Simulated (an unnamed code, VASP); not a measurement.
## Two plane-wave programs on Re

```
Re
1.0
     0.00000    1.92915    1.92915
     1.92915    0.00000    1.92915
     1.92915    1.92915    0.00000
Re
1
Direct
  0.00000 0.00000 0.00000
```

Alike in both runs: functional LDA; k mesh 8 × 8 × 8; occupations gaussian, width 0.1 eV; no spin polarisation.

The unnamed code relaxed the structure, and its values are those at the end. VASP's run is a single point on that final structure, the one shown.

```csv
,VASP,unnamed code
version,VASP 6.6.1,unnamed code
potentials or method,"VASP PAW LDA potentials, release 64 (Re_sv_GW)","scalar-relativistic, plane waves, PAW"
plane-wave cutoff (eV),560,420
valence electrons in the cell,15,15
```

```tsv
	VASP	unnamed code	unnamed code less VASP
gap on the k mesh at the Fermi level (eV)	none	none	-
pressure (GPa)	0.1	0.0	-0.05
```

The unnamed code warns that its potentials were made for another functional, while VASP's fit it. LDA's correlation is that of Perdew and Zunger in VASP and of Perdew and Wang (1992) in the unnamed code. A gap of «none» marks a metal or a gap that the smearing closes.

Neither program's run includes spin-orbit coupling.

Cost of the runs:

- unnamed code: 1.9 s of wall time on 2 threads of an Intel Xeon Platinum 8259CL (Skylake/Cascade Lake), started by `dft run input.yaml --threads 2 --pin off --max-ram 5120MiB --backend cpu --events-out ev --progress --plain --runs-dir out`.

Each time is that of a single run on a shared host, so it is rough. The unnamed code's time covers its whole relaxation, of 5 steps. The unnamed code was a development build. These times show the scale of the cost.
